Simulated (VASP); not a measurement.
MnO2, 3 atoms in the cell. Symmetry: P-3m1, No. 164, trigonal system. The conventional cell has a = 2.857 Å, b = 2.857 Å, c = 4.601 Å, α = 90.00°, β = 90.00°, γ = 120.00°. Within 2.5 Å of Mn (site symmetry -3m) lie 6 O at 1.90 Å. O (site symmetry 3m) has 3 Mn at 1.90 Å and 3 O at 2.51 Å within 2.6 Å. 

- Program: VASP 6.6.1
- Task: single point
- Functional: r2SCAN-based global hybrid with 10 % exact exchange
- Potentials or basis: VASP PAW PBE potentials, release 64 (Mn_pv, O)
- Cutoff: 520 eV
- k mesh: 6 × 6 × 4
- Occupations: fermi-dirac, width 0.05 eV
- Spin: collinear spin, ferromagnetic start
- Starting moments: [4.0, 0.0, 0.0] μB
- Dipole correction: no
- Grid for exact exchange (PRECFOCK): Normal
- Share of exact exchange: 0.1
- Further INCAR settings: ALGO = Normal; EDIFF = 1e-07; NBANDS = 24

Potentials or basis: VASP PAW PBE potentials, release 64 (Mn_pv, O).

The run is started by

```bash
$ cat potpaw_PBE.64/Mn_pv/POTCAR potpaw_PBE.64/O/POTCAR > POTCAR
$ cp INCAR.step1 INCAR
$ mpirun -np 4 vasp_std > vasp.out
$ cp INCAR.step2 INCAR
$ mpirun -np 4 vasp_std > vasp.out
```

Hardware: 4 MPI ranks on AMD EPYC 7R13 Processor (Zen 3), with other jobs on the host.

Problem. Estimate the wall time of this run.

Solution. Run time: 50 min on 4 MPI ranks on AMD EPYC 7R13 Processor (Zen 3) (shared host), peak memory 0.19 GiB a rank. Counts: k points 24.
